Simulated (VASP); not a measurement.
A run of VASP 6.6.1 is set up as follows.

INCAR

```
SYSTEM = Sn5PbSe6
  ALGO = Normal
  EDIFF = 1E-6
  ENCUT = 500
  GGA = PE
  GGA_COMPAT = .FALSE.
  ISIF = 2
  ISMEAR = 0
  LASPH = .TRUE.
  LCHARG = .TRUE.
  LELF = .TRUE.
  LREAL = .FALSE.
  LVHAR = .TRUE.
  LWAVE = .FALSE.
  NBANDS = 72
  NELM = 120
  PREC = Accurate
  SIGMA = 0.02
```

File KPOINTS:

```
k-points
0
G
  8 8 2
  0 0 0
```

Contents of POSCAR:

```
Sn5PbSe6
1.0
    4.3042221559      0.0000000000      0.0000000000
    0.0000000000      4.3042221559      0.0000000000
    0.0000000000      0.0000000000     18.2654223526
Sn Pb Se
5 1 6
Direct
    0.0000000000      0.0000000000      0.8342817692
    0.5000000000      0.5000000000      0.6679877655
    0.5000000000      0.5000000000      0.3320122345
    0.0000000000      0.0000000000      0.1657182308
    0.5000000000      0.5000000000      0.0000000000
    0.0000000000      0.0000000000      0.5000000000
    0.0000000000      0.0000000000      0.6699180897
    0.5000000000      0.5000000000      0.5000000000
    0.0000000000      0.0000000000      0.3300819103
    0.5000000000      0.5000000000      0.1662333624
    0.0000000000      0.0000000000      0.0000000000
    0.5000000000      0.5000000000      0.8337666376
```

Potentials or basis: VASP PAW PBE potentials, release 64 (Sn_d, Pb_d, Se).

Command:

```console
$ cat potpaw_PBE.64/Sn_d/POTCAR potpaw_PBE.64/Pb_d/POTCAR potpaw_PBE.64/Se/POTCAR > POTCAR
$ mpirun -np 1 vasp_std > vasp.out
```

(1) Estimate the pressure.

(2) What does it give for the band gap on the k mesh?

Results:

(1) 0.0 GPa.

(2) 0.25 eV.

Caveat: spin-orbit coupling is left out, which moves the levels of the heavy elements.

Cost: the PBE single point behind this (12 atoms in its input) took 6.7 min of wall time on one MPI rank of Intel Xeon 6975P-C (Granite Rapids). The host was shared, so the time is rough.
